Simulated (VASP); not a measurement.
Runs of VASP 6.6.1 on C. The structure is that of space group Fmmm (No. 69), or close to it. The cells are those of the table. 

```tsv
cell	gap on the mesh (eV)	pressure (GPa)	largest force (eV/Å)
a = 3.905, b = 3.681, c = 2.204 Å, angles 78.8, 67.6, 33.6°, 2 atoms	-	91.7	7.89
a = 3.913, b = 3.569, c = 2.353 Å, angles 79.8, 63.9, 36.3°, 2 atoms	none	37.7	1.05
a = 3.834, b = 3.360, c = 2.457 Å, angles 80.8, 59.9, 39.2°, 2 atoms	none	33.5	1.41
a = 3.891, b = 3.410, c = 2.493 Å, angles 80.8, 59.9, 39.2°, 2 atoms	-	16.3	1.05
a = 4.075, b = 3.841, c = 2.300 Å, angles 78.8, 67.6, 33.6°, 2 atoms	-	38.8	4.93
a = 4.232, b = 3.989, c = 2.388 Å, angles 78.8, 67.6, 33.6°, 2 atoms	-	3.1	2.81
a = 3.964, b = 3.735, c = 2.237 Å, angles 78.8, 67.6, 33.6°, 2 atoms	none	71.1	6.79
a = 4.129, b = 3.891, c = 2.330 Å, angles 78.8, 67.6, 33.6°, 2 atoms	-	25.1	4.15
a = 4.282, b = 4.036, c = 2.416 Å, angles 78.8, 67.6, 33.6°, 2 atoms	-	(b)	2.23
a = 4.020, b = 3.789, c = 2.269 Å, angles 78.8, 67.6, 33.6°, 2 atoms	none	(a)	5.81
a = 4.181, b = 3.941, c = 2.360 Å, angles 78.8, 67.6, 33.6°, 2 atoms	-	13.2	3.44
a = 3.786, b = 3.411, c = 2.325 Å, angles 80.2, 62.6, 37.2°, 2 atoms	-	67.8	-
```

Alike in all rows: task single point; level PBE+D3(BJ); potentials or basis VASP PAW PBE potentials, release 64 (C); no spin polarisation; k mesh 18 × 18 × 18; cutoff (eV) 520; smearing gaussian 0.03 eV.

Question: Fill in the values left out.

Answer: (a) 53.8; (b) -5.4.

Caveats: forces of over 1 eV/Å act on the atoms, so gaps and moduli don't describe the material at rest (at least some runs); the stress differs along the axes, from -1 to 260 GPa (at least some runs); the stress differs along the axes, from 0 to 82 GPa (at least some runs); the stress differs along the axes, from -3 to 100 GPa (at least some runs); the stress differs along the axes, from -24 to 70 GPa (at least some runs); the stress differs along the axes, from -34 to 152 GPa (at least some runs); the stress differs along the axes, from -66 to 77 GPa (at least some runs).

A gap of «none» marks levels without a gap at the run's occupations.

Cost: 12 timed runs behind this (PBE+D3(BJ) single point; inputs of 2 atoms) took 1.8 to 3.3 min of wall time each (median 2.5 min), on one MPI rank of Intel Xeon Platinum 8259CL (Skylake/Cascade Lake). Launch command: `mpirun -np 1 vasp_std > vasp.out`. The hosts were shared, so the times are rough.
